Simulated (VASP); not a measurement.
# Zr3SiC (an interface model) in VASP: relaxation of the atoms with PBE

Aim: the relaxation of the atoms of Zr3SiC (an interface model) with PBE.

Everything below comes from runs of VASP 6.6.1. Logs are shortened: lines on timing, memory, paths and dates and some standing lists are left out, and cuts for length are marked.

## 1. The cell of the first run

The cell holds layers of an interface, 5 atoms: a = 3.097 Å, b = 3.097 Å, c = 22.375 Å, α = 90.00°, β = 90.00°, γ = 120.00°.

## 2. Relaxation of the atoms, PBE

File INCAR:

```
PREC = Accurate ; ENCUT = 520
EDIFF = 1E-7 ; ISMEAR = 1
SIGMA = 0.1 ; LREAL = False
LASPH = True ; NELM = 120
ALGO = Normal ; ISIF = 2
LWAVE = False ; LCHARG = False
LDIPOL = True ; IDIPOL = 3
DIPOL = 0.5 0.5 0.523 ; GGA = PE
IBRION = 2 ; NSW = 80
EDIFFG = -0.02 ; GGA_COMPAT = False
NELMIN = 4 ; NELMDL = -8
```

File KPOINTS:

```
regular mesh
0
Gamma
  12 12 1
```

File POSCAR:

```
Zr3SiC
1.0
    3.0965760842      0.0000000000      0.0000000000
   -1.5482880421      2.6817135537      0.0000000000
    0.0000000000      0.0000000000     22.3752336195
Zr Si C
3 1 1
Selective dynamics
Direct
    0.3333333333      0.6666666667      0.3128458956  F F F
    0.6666666667      0.3333333333      0.4268793071  T T T
    0.3333333333      0.6666666667      0.5542643703  T T T
    1.0000000000      0.0000000000      0.6569989449  T T T
    0.3333333333      0.6666666667      0.6634639937  T T T
```

Potentials or basis: VASP PAW PBE potentials, release 64 (Zr_sv, Si, C).

Launch:

```
cat potpaw_PBE.64/Zr_sv/POTCAR potpaw_PBE.64/Si/POTCAR potpaw_PBE.64/C/POTCAR > POTCAR
mpirun -np 1 vasp_std > vasp.out
```

OUTCAR:

```text
PREC = Accurate
   ENCUT = 520
   EDIFF = 1E-7
   ISMEAR = 1
   LREAL = False
   LASPH = True
   NELM = 120
   ISIF = 2
   GGA = PE
   IBRION = 2
   NSW = 80
   EDIFFG = -0.02
   NELMIN = 4
   NELMDL = -8

 ion  position               nearest neighbor table
   1  0.333  0.667  0.313-   2 3.12   2 3.12   2 3.12
   2  0.667  0.333  0.427-   1 3.12   1 3.12   1 3.12   3 3.36   3 3.36   3 3.36
   3  0.333  0.667  0.554-   5 2.44   4 2.91   4 2.91   4 2.91   2 3.36   2 3.36   2 3.36
   4  0.000  0.000  0.657-   5 1.79   5 1.79   5 1.79   3 2.91   3 2.91   3 2.91
   5  0.333  0.667  0.663-   4 1.79   4 1.79   4 1.79   3 2.44

  LATTYP: Found a hexagonal cell.
 ALAT       =     3.0965760842
 C/A-ratio  =     7.2257981109

  Lattice vectors:

 A1 = (   3.0965760842,   0.0000000000,   0.0000000000)
 A2 = (  -1.5482880421,   2.6817135537,   0.0000000000)
 A3 = (   0.0000000000,   0.0000000000,  22.3752336195)

Analysis of symmetry for initial positions (statically):
=====================================================================
 Subroutine PRICEL returns:
 Original cell was already a primitive cell.

 Routine SETGRP: Setting up the symmetry group for a
 hexagonal supercell.

 Subroutine GETGRP returns: Found  6 space group operations
 (whereof  6 operations were pure point group operations)
 out of a pool of 24 trial point group operations.

The static configuration has the point symmetry C_3v.

Analysis of symmetry for dynamics (positions and initial velocities):
=====================================================================
 Subroutine PRICEL returns:
 Original cell was already a primitive cell.

 Routine SETGRP: Setting up the symmetry group for a
 hexagonal supercell.

 Subroutine GETGRP returns: Found  6 space group operations
 (whereof  6 operations were pure point group operations)
 out of a pool of 24 trial point group operations.

The dynamic configuration has the point symmetry C_3v.

Analysis of constrained symmetry for selective dynamics:
=====================================================================
 Subroutine PRICEL returns:
 Original cell was already a primitive cell.

 Routine SETGRP: Setting up the symmetry group for a
 hexagonal supercell.

 Subroutine GETGRP returns: Found  6 space group operations
 (whereof  6 operations were pure point group operations)
 out of a pool of 24 trial point group operations.

[... 114 lines left out ...]
   EFERMI =   0.00;   METHOD = LEGACY
   ISMEAR =     1;   SIGMA  =   0.10  broadening in eV -4-tet -1-fermi 0-gaus
   EFERMI_NEDOS =   21; number of points for ismear=-14 and -15
   IALGO  =     38    algorithm
   IMIX   =      4    mixing-type and parameters
     AMIX     =   0.40;   BMIX     =  1.00
     AMIX_MAG =   1.60;   BMIX_MAG =  1.00
  volume/ion in A,a.u.               =      37.16       250.78
  Fermi-wavevector in a.u.,A,eV,Ry     =   1.012834  1.913980 13.957315  1.025834
  Thomas-Fermi vector in A             =   2.145967
   LORBIT       =      0    0 simple, 1 ext, 2 COOP (PROOUT), +10 PAW based schemes
   GGA     = PE    functional components
   LHFCALC =     F    Hartree Fock is set to
   AEXX    =    0.0000 exact exchange contribution
   IVDW    =     0    specifies the selected vdW correction
   LEPSILON=     F    determine dielectric tensor
   LRPA    =     F    only Hartree local field effects (RPA)
 conjugate gradient relaxation of ions
 non-spin polarized calculation
 Methfessel and Paxton  Order N= 1 SIGMA  =   0.10
  energy-cutoff  :      520.00
  volume of cell :      185.81
 maximum number of plane-waves:      5027
 NGX is ok and might be reduce to    24
   NGX = 11   NGY = 11   NGZ = 83

 dipolmoment           0.000000      0.000000     -0.002695 electrons x Angstroem

--------------------------------------- Ionic step        1  -------------------------------------------

 number of electron      44.0000001 magnetization

 Free energy of the ion-electron system (eV)
  ---------------------------------------------------
  ext. energy  EPLUGINS =         0.00000000
  ---------------------------------------------------
  free energy    TOTEN  =       -39.05556233 eV

  energy without entropy =      -39.05883268  energy(sigma->0) =      -39.05665245

------------------------ aborting loop because EDIFF is reached ----------------------------------------

  FORCE on cell =-STRESS in cart. coord.  units (eV):
  Direction    XX          YY          ZZ          XY          YZ          ZX
  --------------------------------------------------------------------------------------
  -------------------------------------------------------------------------------------
  Total        4.0039216      4.0039216      0.1375518      0.0000000     -0.0000000      0.0000000
  in kB       34.5250586     34.5250586      1.1860835      0.0000000     -0.0000000      0.0000000
  external PRESSURE =      23.4120669 kB  Pullay stress =       0.0000000 kB
[... 65 lines left out ...]
--------------------------------------- Ionic step        3  -------------------------------------------

 number of electron      44.0000001 magnetization

 dipolmoment           0.000000      0.000000      0.014073 electrons x Angstroem

 Free energy of the ion-electron system (eV)
  ---------------------------------------------------
  ext. energy  EPLUGINS =         0.00000000
  ---------------------------------------------------
  free energy    TOTEN  =       -39.05576299 eV

  energy without entropy =      -39.05881414  energy(sigma->0) =      -39.05678004

 E-fermi :   2.1028     XC(G=0):  -6.0405

 val. band max:        2.0764628492   @ k =   0.2500   0.0000   0.0000
 cond. band min:       2.1391953174   @ k =   0.2500   0.0833   0.0000
 fundamental gap:      0.0627324683
 Fermi energy:         2.1028240227

 k-point     1 :       0.0000    0.0000    0.0000
  band No.  band energies     occupation
      1     -46.6914      2.00000
      2     -46.4090      2.00000
      3     -46.3602      2.00000
      4     -24.9987      2.00000
      5     -24.6096      2.00000
      6     -24.2207      2.00000
[... 540 lines left out ...]
     25       2.3612     -0.00158
     26       2.3833     -0.00053

------------------------ aborting loop because EDIFF is reached ----------------------------------------

 vacuum level on the upper side and lower side of the slab       (xc-potential included)        -0.091        -0.451

  FORCE on cell =-STRESS in cart. coord.  units (eV):
  Direction    XX          YY          ZZ          XY          YZ          ZX
  --------------------------------------------------------------------------------------
  -------------------------------------------------------------------------------------
  Total        4.0230089      4.0230089      0.1551679     -0.0000000      0.0000000      0.0000000
  in kB       34.6896448     34.6896448      1.3379836     -0.0000000      0.0000000      0.0000000
  external PRESSURE =      23.5724244 kB  Pullay stress =       0.0000000 kB
[... 20 lines left out ...]
  FREE ENERGIE OF THE ION-ELECTRON SYSTEM (eV)
  ---------------------------------------------------
  free  energy   TOTEN  =       -39.0557629950 eV

  energy  without entropy=      -39.0588141384  energy(sigma->0) =      -39.05678004

 reached required accuracy - stopping structural energy minimisation

 vacuum level on the upper side and lower side of the slab         6.389         6.020
```

OSZICAR:

```text
N       E                     dE             d eps       ncg     rms          rms(c)
DAV:   1     0.448848385918E+03    0.44885E+03   -0.22544E+04  1092   0.151E+03
DAV:   2    -0.105996961279E+01   -0.44991E+03   -0.44522E+03  1244   0.431E+02
DAV:   3    -0.401329989114E+02   -0.39073E+02   -0.38338E+02  1686   0.962E+01
[... 49 lines left out ...]
DAV:   4    -0.390557771146E+02    0.10695E-03   -0.13647E-03  1340   0.154E-01    0.255E-02
DAV:   5    -0.390557642796E+02    0.12835E-04   -0.12132E-04  1306   0.540E-02    0.129E-02
DAV:   6    -0.390557648480E+02   -0.56842E-06   -0.63853E-05  1376   0.240E-02    0.803E-03
DAV:   7    -0.390557629620E+02    0.18861E-05   -0.15710E-05  1300   0.132E-02    0.209E-03
DAV:   8    -0.390557629950E+02   -0.33032E-07   -0.73644E-07  1090   0.420E-03
   3 F= -.39055763E+02 E0= -.39056780E+02  d E =-.200662E-03
```

CONTCAR:

```text
Zr3SiC
   1.00000000000000
     3.0965760842000001    0.0000000000000000    0.0000000000000000
    -1.5482880421000000    2.6817135536999999    0.0000000000000000
     0.0000000000000000    0.0000000000000000   22.3752336195000012
  Zr              Si              C
     3     1     1
Selective dynamics
Direct
     0.3333333332999970    0.6666666667000030    0.3128458955999989   F   F   F
     0.6666666667000030    0.3333333332999970    0.4266054425785052   T   T   T
     0.3333333332999970    0.6666666667000030    0.5544484631806041   T   T   T
     0.0000000000000000    0.0000000000000000    0.6570477946826502   T   T   T
     0.3333333332999970    0.6666666667000030    0.6635202856509483   T   T   T

  0.00000000E+00  0.00000000E+00  0.00000000E+00
  0.00000000E+00  0.00000000E+00  0.00000000E+00
  0.00000000E+00  0.00000000E+00  0.00000000E+00
  0.00000000E+00  0.00000000E+00  0.00000000E+00
  0.00000000E+00  0.00000000E+00  0.00000000E+00
```

Run time: 9.3 min. Hardware: 1 thread of Intel Xeon 8259CL, shared host; peak memory 0.36 GiB.

Results:

```
Free energy               : -39.0558 eV
Energy gained by relaxing : 0.0 meV/atom
Ionic steps               : 3
Band gap on the k mesh    : zero (bands 22 and 23 overlap by 1.05 eV)
```

Step by step:
```
step  energy change (eV)  largest force on free atoms (eV/Å)  pressure (GPa)
   1              0.0000                              0.0424            2.34
   2             -0.0001                              0.0281            2.35
   3             -0.0002                              0.0153            2.36
```

Final structure:
```xyz
5
Lattice="3.0966 0.0000 0.0000 -1.5483 2.6817 0.0000 0.0000 0.0000 22.3752" Properties=species:S:1:pos:R:3 pbc="T T T"
Zr    0.0000    1.7878    7.0000
Zr    1.5483    0.8939    9.5454
Zr    0.0000    1.7878   12.4059
Si    0.0000    0.0000   14.7016
C     0.0000    1.7878   14.8464
```

Levels at points of the mesh, in eV from the Fermi level:
| k point | band 18 | band 19 | band 20 | band 21 | band 22 | band 23 | band 24 | band 25 | band 26 |
| --- | --- | --- | --- | --- | --- | --- | --- | --- | --- |
| (0.00, 0.00, 0.00) | -2.47 | -2.47 | -0.53 | 0.07 | 0.70 | 1.05 | 1.05 | 1.21 | 1.21 |
| (0.50, 0.00, 0.00) | -2.58 | -2.00 | -1.89 | -1.34 | -0.34 | 0.64 | 1.28 | 1.62 | 2.07 |

The gap in the log of VASP goes by the Fermi energy; the results here count the filled bands.